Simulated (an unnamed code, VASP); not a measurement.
**BP: VASP beside the unnamed code**

```
CELL_PARAMETERS angstrom
0.00000 2.26900 2.26900
2.26900 0.00000 2.26900
2.26900 2.26900 0.00000
ATOMIC_POSITIONS crystal
B 0.00000 0.00000 0.00000
P 0.75000 0.75000 0.75000
```

Alike in both runs: task single point; functional PBE; k mesh 4 × 4 × 4; no spin polarisation.

|  | VASP | unnamed code |
| --- | --- | --- |
| version | VASP 6.6.1 | unnamed code |
| potentials or method | VASP PAW PBE potentials, release 64 (B, P), cutoff 500 eV | plane waves, PAW |
| occupations | gaussian, width 0.01 eV | fixed |
| valence electrons in the cell | 8 | 8 |

```csv
,VASP,unnamed code,unnamed code less VASP
gap on the k mesh at the Fermi level (eV),1.31,1.32,+0.005
```

The k mesh is coarse, so the values compare programs but aren't converged.
